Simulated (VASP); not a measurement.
# PtF2 (Fd-3m) in VASP: relaxation of cell and atoms with PBE

Aim: the relaxation of cell and atoms of PtF2 with PBE.

Program: VASP 6.6.1. These are calculated values, not measurements. Logs are shortened: lines on timing, memory, paths and dates and some standing lists are left out, and cuts for length are marked.

## (1) The cell of the first run

It takes space group Fd-3m (No. 227, cubic). The conventional cell has a = 7.348 Å, b = 7.348 Å, c = 7.348 Å, α = 90.00°, β = 90.00°, γ = 90.00°. Pt (site symmetry -43m) has 12 F at 3.05 Å and 4 Pt at 3.18 Å within 4.0 Å. F (site symmetry -3m) has 6 F at 2.60 Å and 6 Pt at 3.05 Å within 3.4 Å.

The cell was generated, and may not be a known phase.

## (2) Relaxation of cell and atoms, PBE

Input file INCAR:

```
SYSTEM = PtF2
ALGO = Normal
EDIFF = 1E-7
EDIFFG = -0.08
ENCUT = 600
GGA = PE
GGA_COMPAT = .FALSE.
IBRION = 2
ISIF = 3
ISMEAR = 0
LASPH = .TRUE.
LCHARG = .FALSE.
LREAL = .FALSE.
LWAVE = .FALSE.
NELM = 120
NELMIN = 4
NSW = 36
PREC = Accurate
SIGMA = 0.15
```

Input file KPOINTS:

```
k-points
0
G
  3 3 3
  0 0 0
```

Input file POSCAR:

```
PtF2
1.0
    0.0000000000      3.6739292100      3.6739292100
    3.6739292100      0.0000000000      3.6739292100
    3.6739292100      3.6739292100      0.0000000000
Pt F
2 4
Direct
    0.5000000000      0.5000000000      0.5000000000
    0.7500000000      0.7500000000      0.7500000000
    0.1250000000      0.1250000000      0.1250000000
    0.6250000000      0.1250000000      0.1250000000
    0.1250000000      0.1250000000      0.6250000000
    0.1250000000      0.6250000000      0.1250000000
```

Potentials or basis: VASP PAW PBE potentials, release 64 (Pt, F).

Run with:

```sh
$ cat potpaw_PBE.64/Pt/POTCAR potpaw_PBE.64/F/POTCAR > POTCAR
$ mpirun -np 1 vasp_std > vasp.out
```

OUTCAR:

```text
SYSTEM = PtF2
   EDIFF = 1E-7
   EDIFFG = -0.08
   ENCUT = 600
   GGA = PE
   IBRION = 2
   ISIF = 3
   ISMEAR = 0
   LASPH = .TRUE.
   LREAL = .FALSE.
   NELM = 120
   NELMIN = 4
   NSW = 36
   PREC = Accurate

 ion  position               nearest neighbor table
   1  0.500  0.500  0.500-   2 3.18   2 3.18   2 3.18   2 3.18
   2  0.750  0.750  0.750-   1 3.18   1 3.18   1 3.18   1 3.18
   3  0.125  0.125  0.125-
   4  0.625  0.125  0.125-
   5  0.125  0.125  0.625-
   6  0.125  0.625  0.125-

  LATTYP: Found a face centered cubic cell.
 ALAT       =     7.3478584200

  Lattice vectors:

 A1 = (   0.0000000000,   3.6739292100,   3.6739292100)
 A2 = (   3.6739292100,   0.0000000000,   3.6739292100)
 A3 = (   3.6739292100,   3.6739292100,   0.0000000000)

Analysis of symmetry for initial positions (statically):
=====================================================================
 Subroutine PRICEL returns:
 Original cell was already a primitive cell.

 Routine SETGRP: Setting up the symmetry group for a
 face centered cubic supercell.

 Subroutine GETGRP returns: Found 48 space group operations
 (whereof 24 operations were pure point group operations)
 out of a pool of 48 trial point group operations.

The static configuration has the point symmetry T_d .
 The point group associated with its full space group is O_h .

Analysis of symmetry for dynamics (positions and initial velocities):
=====================================================================
 Subroutine PRICEL returns:
 Original cell was already a primitive cell.

 Routine SETGRP: Setting up the symmetry group for a
 face centered cubic supercell.

 Subroutine GETGRP returns: Found 48 space group operations
 (whereof 24 operations were pure point group operations)
 out of a pool of 48 trial point group operations.

The dynamic configuration has the point symmetry T_d .
 The point group associated with its full space group is O_h .

 Subroutine INISYM returns: Found 48 space group operations
 (whereof 24 operations are pure point group operations),
 and found     1 'primitive' translations

----------------------------------------------------------------------------------------

                                     Primitive cell

  volume of cell :      99.1796

  direct lattice vectors                    reciprocal lattice vectors
     0.000000000  3.673929210  3.673929210    -0.136094076  0.136094076  0.136094076
     3.673929210  0.000000000  3.673929210     0.136094076 -0.136094076  0.136094076
     3.673929210  3.673929210  0.000000000     0.136094076  0.136094076 -0.136094076

  length of vectors
     5.195720516  5.195720516  5.195720516     0.235721854  0.235721854  0.235721854

  position of ions in fractional coordinates (direct lattice)
     0.500000000  0.500000000  0.500000000
     0.750000000  0.750000000  0.750000000
     0.125000000  0.125000000  0.125000000
     0.625000000  0.125000000  0.125000000
     0.125000000  0.125000000  0.625000000
     0.125000000  0.625000000  0.125000000

  ion indices of the primitive-cell ions
   primitive index   ion index
                 1           1
                 2           2
                 3           3
                 4           4
                 5           5
                 6           6

----------------------------------------------------------------------------------------

 KPOINTS: k-points

Automatic generation of k-mesh.
 Grid dimensions read from file:
 generate k-points for:    3    3    3

 Generating k-lattice:

  Cartesian coordinates                     Fractional coordinates (reciprocal lattice)
    -0.045364692  0.045364692  0.045364692     0.333333333  0.000000000  0.000000000
     0.045364692 -0.045364692  0.045364692     0.000000000  0.333333333  0.000000000
     0.045364692  0.045364692 -0.045364692     0.000000000  0.000000000  0.333333333

  Length of vectors
     0.078573951  0.078573951  0.078573951

  Shift w.r.t. Gamma in fractional coordinates (k-lattice)
     0.000000000  0.000000000  0.000000000

 Subroutine IBZKPT returns following result:
 ===========================================

 Found      4 irreducible k-points:

 Following reciprocal coordinates:
            Coordinates               Weight
  0.000000  0.000000  0.000000      1.000000
  0.333333  0.000000  0.000000      8.000000
  0.333333  0.333333  0.000000      6.000000
 -0.333333  0.333333  0.000000     12.000000
   k-points           NKPTS =      4   k-points in BZ     NKDIM =      4   number of bands    NBANDS=     28
   number of dos      NEDOS =    301   number of ions     NIONS =      6
   total plane-waves  NPLWV =  74088
   dimension x,y,z NGX =    42 NGY =   42 NGZ =   42
   dimension x,y,z NGXF=    84 NGYF=   84 NGZF=   84
   ions per type =               2   4
   NGX,Y,Z   is equivalent  to a cutoff of  13.44, 13.44, 13.44 a.u.
   NGXF,Y,Z  is equivalent  to a cutoff of  26.88, 26.88, 26.88 a.u.
 SYSTEM =  PtF2
   PREC   = accura    normal or accurate (medium, high low for compatibility)
   ISTART =      0    job   : 0-new  1-cont  2-samecut
   ICHARG =      2    charge: 1-file 2-atom 10-const
   ISPIN  =      1    spin polarized calculation?
   LNONCOLLINEAR =      F non collinear calculations
   LSORBIT =      F    spin-orbit coupling
   LASPH  =      T    aspherical Exc in radial PAW
   ENCUT  =  600.0 eV  44.10 Ry    6.64 a.u.  10.38 10.38 10.38*2*pi/ulx,y,z
   NELM   =    120;   NELMIN=  4; NELMDL= -5     # of ELM steps
   EDIFF  = 0.1E-06   stopping-criterion for ELM
   LREAL  =      F    real-space projection
   EDIFFG = -.8E-01   stopping-criterion for IOM
   NSW    =     36    number of steps for IOM
   IBRION =      2    ionic relax: 0-MD 1-quasi-New 2-CG
   NFREE  =      1    steps in history (QN), initial steepest desc. (CG)
   ISIF   =      3    stress and relaxation
   ISYM   =      2    0-nonsym 1-usesym 2-fastsym
   POTIM  = 0.5000    time-step for ionic-motion
   TEBEG  =    0.0;   TEEND  =   0.0 temperature during run
   PSTRESS=    0.0 pullay stress
   NELECT =      48.0000    total number of electrons
   NUPDOWN=      -1.0000    fix difference up-down
   EMIN   =  10.00;   EMAX   =-10.00  energy-range for DOS
   EFERMI =   0.00;   METHOD = LEGACY
   ISMEAR =     0;   SIGMA  =   0.15  broadening in eV -4-tet -1-fermi 0-gaus
   EFERMI_NEDOS =   21; number of points for ismear=-14 and -15
   IALGO  =     38    algorithm
   IMIX   =      4    mixing-type and parameters
     AMIX     =   0.40;   BMIX     =  1.00
     AMIX_MAG =   1.60;   BMIX_MAG =  1.00
  volume/ion in A,a.u.               =      16.53       111.55
  Fermi-wavevector in a.u.,A,eV,Ry     =   1.285329  2.428920 22.477802  1.652072
  Thomas-Fermi vector in A             =   2.417470
   LORBIT       =      0    0 simple, 1 ext, 2 COOP (PROOUT), +10 PAW based schemes
   GGA     = PE    functional components
   LHFCALC =     F    Hartree Fock is set to
   AEXX    =    0.0000 exact exchange contribution
   IVDW    =     0    specifies the selected vdW correction
   LEPSILON=     F    determine dielectric tensor
   LRPA    =     F    only Hartree local field effects (RPA)
 conjugate gradient relaxation of ions
 non-spin polarized calculation
 Gauss-broadening in eV      SIGMA  =   0.15
  energy-cutoff  :      600.00
  volume of cell :       99.18
 maximum number of plane-waves:      3315
 NGX is ok and might be reduce to    42
   NGX = 21   NGY = 21   NGZ = 21

--------------------------------------- Ionic step        1  -------------------------------------------

 number of electron      47.9999981 magnetization

 Free energy of the ion-electron system (eV)
  ---------------------------------------------------
  ext. energy  EPLUGINS =         0.00000000
  ---------------------------------------------------
  free energy    TOTEN  =       -14.73571560 eV

  energy without entropy =      -14.49119789  energy(sigma->0) =      -14.61345675

 E-fermi :  -0.1678     XC(G=0):  -9.8699

 val. band max:       -0.1998738969   @ k =   0.3333   0.0000   0.0000
 cond. band min:      -0.1565244328   @ k =   0.3333   0.3333   0.0000
 fundamental gap:      0.0433494641
 Fermi energy:        -0.1677676403

 k-point     1 :       0.0000    0.0000    0.0000
  band No.  band energies     occupation
      1     -20.6266      2.00000
      2     -19.8913      2.00000
      3     -19.8913      2.00000
      4     -19.8913      2.00000
      5      -3.1281      2.00000
      6      -2.9016      2.00000
[... 20 lines left out ...]
     27      -0.0331      0.20434
     28       5.6726      0.00000
[... 324 lines left out ...]
 POSITION                                       TOTAL-FORCE (eV/Angst)
 -----------------------------------------------------------------------------------
      3.24947      3.24947      3.24947         0.000000      0.000000      0.000000
      4.87420      4.87420      4.87420        -0.000000     -0.000000     -0.000000
      0.81237      0.81237      0.81237        -0.000000      0.000000      0.000000
      0.81237      2.43710      2.43710        -0.000000      0.000000      0.000000
      2.43710      2.43710      0.81237        -0.000000      0.000000      0.000000
      2.43710      0.81237      2.43710        -0.000000      0.000000      0.000000
 -----------------------------------------------------------------------------------
    total drift:                                0.000000      0.000000      0.000000

  FREE ENERGIE OF THE ION-ELECTRON SYSTEM (eV)
  ---------------------------------------------------
  free  energy   TOTEN  =       -17.2106079065 eV

  energy  without entropy=      -17.0811181092  energy(sigma->0) =      -17.14586301

--------------------------------------- Ionic step        4  -------------------------------------------

 number of electron      47.9999993 magnetization

 Free energy of the ion-electron system (eV)
  ---------------------------------------------------
  ext. energy  EPLUGINS =         0.00000000
  ---------------------------------------------------
  free energy    TOTEN  =       -17.21286905 eV

  energy without entropy =      -17.08642752  energy(sigma->0) =      -17.14964828

 E-fermi :   4.1249     XC(G=0): -11.9964

 val. band max:        4.0841491127   @ k =   0.3333   0.0000   0.0000
 cond. band min:       4.1529088403   @ k =   0.3333   0.3333   0.0000
 fundamental gap:      0.0687597276
 Fermi energy:         4.1248725399

 k-point     1 :       0.0000    0.0000    0.0000
  band No.  band energies     occupation
      1     -18.3695      2.00000
      2     -16.5172      2.00000
      3     -16.5172      2.00000
      4     -16.5172      2.00000
      5      -1.2550      2.00000
      6      -1.0035      2.00000
[... 20 lines left out ...]
     27       4.3938      0.01123
     28      12.9891      0.00000
[... 104 lines left out ...]
 VOLUME and BASIS-vectors are now :
 -----------------------------------------------------------------------------
  energy-cutoff  :      600.00
  volume of cell :       67.79
      direct lattice vectors                 reciprocal lattice vectors
     0.000000000  3.236197751  3.236197751    -0.154502301  0.154502301  0.154502301
     3.236197751  0.000000000  3.236197751     0.154502301 -0.154502301  0.154502301
     3.236197751  3.236197751 -0.000000000     0.154502301  0.154502301 -0.154502301

 POSITION                                       TOTAL-FORCE (eV/Angst)
 -----------------------------------------------------------------------------------
      3.23620      3.23620      3.23620         0.000000      0.000000      0.000000
      4.85430      4.85430      4.85430        -0.000000     -0.000000     -0.000000
      0.80905      0.80905      0.80905         0.000000     -0.000000      0.000000
      0.80905      2.42715      2.42715         0.000000     -0.000000      0.000000
      2.42715      2.42715      0.80905         0.000000     -0.000000      0.000000
      2.42715      0.80905      2.42715         0.000000     -0.000000      0.000000
 -----------------------------------------------------------------------------------
    total drift:                                0.000000      0.000000      0.000000

  FREE ENERGIE OF THE ION-ELECTRON SYSTEM (eV)
  ---------------------------------------------------
  free  energy   TOTEN  =       -17.2128690529 eV

  energy  without entropy=      -17.0864275157  energy(sigma->0) =      -17.14964828

 reached required accuracy - stopping structural energy minimisation
```

Run time: 3.1 min. Hardware: 1 thread of Intel Xeon (Emerald Rapids), shared host; peak memory 0.27 GiB.

What came out:

| Quantity | Value |
| --- | --- |
| Free energy | -17.2129 eV |
| Relaxed volume | 11.30 Å³/atom |
| Relaxed cell | a = 4.577 Å, b = 4.577 Å, c = 4.577 Å, α = 60.00°, β = 60.00°, γ = 60.00° |
| Space group after relaxing (to 0.1 Å) | Fd-3m (No. 227) |
| Energy gained by relaxing | 412.9 meV/atom |
| Ionic steps | 4 |
| Pressure after relaxing | 0.3 GPa |
| Band gap on the k mesh | 0.07 eV (least direct gap 0.21 eV) |

Step by step:
```csv
step,energy change (eV),largest force (eV/Å),pressure (GPa),volume (Å³)
1,0.0000,0.0000,-16.46,99.18
2,-2.1320,0.0000,-11.03,76.75
3,-2.4749,0.0000,-1.20,68.62
4,-2.4772,0.0000,0.33,67.79
```

Final structure:
```xyz
6
Lattice="0.0000 3.2362 3.2362 3.2362 0.0000 3.2362 3.2362 3.2362 0.0000" Properties=species:S:1:pos:R:3 pbc="T T T"
Pt    3.2362    3.2362    3.2362
Pt    4.8543    4.8543    4.8543
F     0.8090    0.8090    0.8090
F     0.8090    2.4271    2.4271
F     2.4271    2.4271    0.8090
F     2.4271    0.8090    2.4271
```

Caveat: the k points lie up to 0.56 Å⁻¹ apart in the final cell; the volume moved by over 15 % at a fixed basis, so the end points are rough; spin-orbit coupling is left out, which moves the levels of the heavy elements; an odd mesh through Γ misses points on the zone boundary, where band edges can lie.
